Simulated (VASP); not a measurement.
# MoS2 in VASP: single point with PBEsol

Aim: the single point of MoS2 with PBEsol.

Everything below comes from runs of VASP 6.6.1. Logs are shortened: lines on timing, memory, paths and dates and some standing lists are left out, and cuts for length are marked.

### Step 1. The cell of the first run

The cell holds a slab with vacuum, 3 atoms: a = 3.329 Å, b = 3.329 Å, c = 18.000 Å, α = 90.00°, β = 90.00°, γ = 120.00°.

### Step 2. Single point, PBEsol

Contents of INCAR:

```
  PREC = Accurate
  ENCUT = 400
  EDIFF = 1E-6
  ISMEAR = -1
  SIGMA = 0.05
  LREAL = False
  LASPH = True
  NELM = 120
  ALGO = Normal
  ISIF = 2
  LWAVE = False
  LCHARG = True
  GGA = PS
  LELF = True
  LVHAR = True
  NBANDS = 20
  GGA_COMPAT = False
  NELMDL = -8
```

Contents of KPOINTS:

```
regular mesh
0
Gamma
  9 9 1
```

Contents of POSCAR:

```
MoS2
1.0
    3.3289809338     -0.0000002887      0.0000000000
   -1.6644902169      2.8829822017      0.0000000000
    0.0000000000      0.0000000000     18.0000000000
Mo S
1 2
Direct
    0.3333330000      0.6666670000      0.5000000000
    0.6666670000      0.3333330000      0.5832900000
    0.6666670000      0.3333330000      0.4167100000
```

Potentials or basis: VASP PAW PBE potentials, release 64 (Mo_sv, S).

Started as:

```sh
$ cat potpaw_PBE.64/Mo_sv/POTCAR potpaw_PBE.64/S/POTCAR > POTCAR
$ mpirun -np 1 vasp_std > vasp.out
```

OUTCAR:

```text
PREC = Accurate
   ENCUT = 400
   EDIFF = 1E-6
   ISMEAR = -1
   LREAL = False
   LASPH = True
   NELM = 120
   ISIF = 2
   GGA = PS
   NELMDL = -8

 ion  position               nearest neighbor table
   1  0.333  0.667  0.500-   2 2.44   3 2.44   2 2.44   3 2.44   2 2.44   3 2.44
   2  0.667  0.333  0.583-   1 2.44   1 2.44   1 2.44
   3  0.667  0.333  0.417-   1 2.44   1 2.44   1 2.44

  LATTYP: Found a hexagonal cell.
 ALAT       =     3.3289809338
 C/A-ratio  =     5.4070601058

  Lattice vectors:

 A1 = (   3.3289809338,  -0.0000002887,   0.0000000000)
 A2 = (  -1.6644902169,   2.8829822017,   0.0000000000)
 A3 = (   0.0000000000,   0.0000000000,  18.0000000000)

Analysis of symmetry for initial positions (statically):
=====================================================================
 Subroutine PRICEL returns:
 Original cell was already a primitive cell.

 Routine SETGRP: Setting up the symmetry group for a
 hexagonal supercell.

 Subroutine GETGRP returns: Found 12 space group operations
 (whereof 12 operations were pure point group operations)
 out of a pool of 24 trial point group operations.

The static configuration has the point symmetry D_3h.

Analysis of symmetry for dynamics (positions and initial velocities):
=====================================================================
 Subroutine PRICEL returns:
 Original cell was already a primitive cell.

 Routine SETGRP: Setting up the symmetry group for a
 hexagonal supercell.

 Subroutine GETGRP returns: Found 12 space group operations
 (whereof 12 operations were pure point group operations)
 out of a pool of 24 trial point group operations.

The dynamic configuration has the point symmetry D_3h.

 Subroutine INISYM returns: Found 12 space group operations
 (whereof 12 operations are pure point group operations),
 and found     1 'primitive' translations

----------------------------------------------------------------------------------------

                                     Primitive cell

  volume of cell :     172.7531

  direct lattice vectors                    reciprocal lattice vectors
     3.328980934 -0.000000289  0.000000000     0.300392243  0.173431508  0.000000000
    -1.664490217  2.882982202  0.000000000     0.000000030  0.346863068  0.000000000
     0.000000000  0.000000000 18.000000000     0.000000000  0.000000000  0.055555556

  length of vectors
[... 68 lines left out ...]
   LASPH  =      T    aspherical Exc in radial PAW
   ENCUT  =  400.0 eV  29.40 Ry    5.42 a.u.   5.43  5.43 29.35*2*pi/ulx,y,z
   NELM   =    120;   NELMIN=  2; NELMDL= -8     # of ELM steps
   EDIFF  = 0.1E-05   stopping-criterion for ELM
   LREAL  =      F    real-space projection
   EDIFFG = 0.1E-04   stopping-criterion for IOM
   NSW    =      0    number of steps for IOM
   IBRION =     -1    ionic relax: 0-MD 1-quasi-New 2-CG
   NFREE  =      0    steps in history (QN), initial steepest desc. (CG)
   ISIF   =      2    stress and relaxation
   ISYM   =      2    0-nonsym 1-usesym 2-fastsym
   POTIM  = 0.5000    time-step for ionic-motion
   TEBEG  =    0.0;   TEEND  =   0.0 temperature during run
   PSTRESS=    0.0 pullay stress
   NELECT =      26.0000    total number of electrons
   NUPDOWN=      -1.0000    fix difference up-down
   EMIN   =  10.00;   EMAX   =-10.00  energy-range for DOS
   EFERMI =   0.00;   METHOD = LEGACY
   ISMEAR =    -1;   SIGMA  =   0.05  broadening in eV -4-tet -1-fermi 0-gaus
   EFERMI_NEDOS =   21; number of points for ismear=-14 and -15
   IALGO  =     38    algorithm
   IMIX   =      4    mixing-type and parameters
     AMIX     =   0.40;   BMIX     =  1.00
     AMIX_MAG =   1.60;   BMIX_MAG =  1.00
  volume/ion in A,a.u.               =      57.58       388.60
  Fermi-wavevector in a.u.,A,eV,Ry     =   0.870811  1.645595 10.317464  0.758312
  Thomas-Fermi vector in A             =   1.989830
   LORBIT       =      0    0 simple, 1 ext, 2 COOP (PROOUT), +10 PAW based schemes
   GGA     = PS    functional components
   LHFCALC =     F    Hartree Fock is set to
   AEXX    =    0.0000 exact exchange contribution
   IVDW    =     0    specifies the selected vdW correction
   LEPSILON=     F    determine dielectric tensor
   LRPA    =     F    only Hartree local field effects (RPA)
 non-spin polarized calculation
  energy-cutoff  :      400.00
  volume of cell :      172.75
 maximum number of plane-waves:      3189
 NGX is ok and might be reduce to    24
   NGX = 11   NGY = 11   NGZ = 59

 number of electron      26.0000004 magnetization

 Free energy of the ion-electron system (eV)
  ---------------------------------------------------
  ext. energy  EPLUGINS =         0.00000000
  ---------------------------------------------------
  free energy    TOTEN  =       -23.12650077 eV

  energy without entropy =      -23.12642504  energy(sigma->0) =      -23.12646291

 E-fermi :  -1.3443     XC(G=0):  -4.0497

 val. band max:       -1.6219552935   @ k =   0.0000   0.0000   0.0000
 cond. band min:      -1.0377625927   @ k =   0.3333   0.3333   0.0000
 fundamental gap:      0.5841927007
 Fermi energy:        -1.3443208480

 k-point     1 :       0.0000    0.0000    0.0000
  band No.  band energies     occupation
      1     -62.9853      2.00000
      2     -37.0789      2.00000
      3     -37.0194      2.00000
      4     -37.0193      2.00000
      5     -15.8885      2.00000
      6     -14.4319      2.00000
[... 265 lines left out ...]
     19       5.6321      0.00000
     20       7.4056      0.00000

------------------------ aborting loop because EDIFF is reached ----------------------------------------

  FORCE on cell =-STRESS in cart. coord.  units (eV):
  Direction    XX          YY          ZZ          XY          YZ          ZX
  --------------------------------------------------------------------------------------
  -------------------------------------------------------------------------------------
  Total       -5.0709839     -5.0709839     -0.0917732      0.0000000      0.0000000      0.0000000
  in kB      -47.0302256    -47.0302256     -0.8511396      0.0000000      0.0000000      0.0000000
  external PRESSURE =     -31.6371969 kB  Pullay stress =       0.0000000 kB

 VOLUME and BASIS-vectors are now :
 -----------------------------------------------------------------------------
  energy-cutoff  :      400.00
  volume of cell :      172.75
      direct lattice vectors                 reciprocal lattice vectors
     3.328980934 -0.000000289  0.000000000     0.300392243  0.173431508  0.000000000
    -1.664490217  2.882982202  0.000000000     0.000000030  0.346863068  0.000000000
     0.000000000  0.000000000 18.000000000     0.000000000  0.000000000  0.055555556

 POSITION                                       TOTAL-FORCE (eV/Angst)
 -----------------------------------------------------------------------------------
     -0.00000      1.92199      9.00000         0.000000     -0.000000      0.000000
      1.66449      0.96099     10.49922        -0.000000      0.000000      0.005774
      1.66449      0.96099      7.50078        -0.000000      0.000000     -0.005774
 -----------------------------------------------------------------------------------
    total drift:                                0.001443     -0.000833      0.000000

  FREE ENERGIE OF THE ION-ELECTRON SYSTEM (eV)
  ---------------------------------------------------
  free  energy   TOTEN  =       -23.1265007739 eV

  energy  without entropy=      -23.1264250399  energy(sigma->0) =      -23.12646291
```

OSZICAR:

```text
N       E                     dE             d eps       ncg     rms          rms(c)
DAV:   1     0.119977049543E+03    0.11998E+03   -0.12570E+04   656   0.853E+02
DAV:   2    -0.152669664441E+02   -0.13524E+03   -0.13251E+03   616   0.209E+02
DAV:   3    -0.246993242609E+02   -0.94324E+01   -0.93463E+01   660   0.477E+01
[... 17 lines left out ...]
DAV:  21    -0.231264722970E+02   -0.24112E-04   -0.72074E-07   472   0.340E-03    0.248E-03
DAV:  22    -0.231264886825E+02   -0.16386E-04   -0.55600E-07   504   0.260E-03    0.880E-04
DAV:  23    -0.231264983189E+02   -0.96364E-05   -0.49806E-07   504   0.192E-03    0.349E-04
DAV:  24    -0.231265003761E+02   -0.20571E-05   -0.89043E-08   416   0.744E-04    0.297E-04
DAV:  25    -0.231265007739E+02   -0.39784E-06   -0.12088E-08   348   0.324E-04
   1 F= -.23126501E+02 E0= -.23126463E+02  d E =-.757340E-04
```

stdout:

```text
POSCAR found type information on POSCAR MoS
 POSCAR found :  2 types and       3 ions
 scaLAPACK will be used
 -----------------------------------------------------------------------------
|                                                                             |
|                                                                             |
|     You enforced a specific xc type in the INCAR file but a different       |
|     I HOPE YOU KNOW WHAT YOU ARE DOING!                                     |
|                                                                             |
 -----------------------------------------------------------------------------

 LDA part: xc-table for (Slater+PW92), standard interpolation
 POSCAR, INCAR and KPOINTS ok, starting setup
 FFT: planning ... GRIDC
 FFT: planning ... GRID_SOFT
 FFT: planning ... GRID
 WAVECAR not read
 entering main loop
```

Run time: 35 s. Hardware: 1 thread of Intel Xeon Platinum 8488C (Sapphire Rapids), shared host; peak memory 0.23 GiB.

What came out:

```yaml
Free_energy: -23.1265 eV
Largest_force: 0.006 eV/Å
Band_gap_on_the_k_mesh: 0.58 eV (least direct gap 1.23 eV)
```

Forces in eV/Å, atoms in the order of the input:
```
Mo   0.000  0.000  0.000
S    0.000  0.000  0.006
S    0.000  0.000 -0.006
```

Caveat: there is no dipole correction, which matters where the two faces differ; semilocal functionals underestimate gaps, and a narrow one can read as zero; the PAW data sets were made with another functional, which shifts forces and pressure a little.
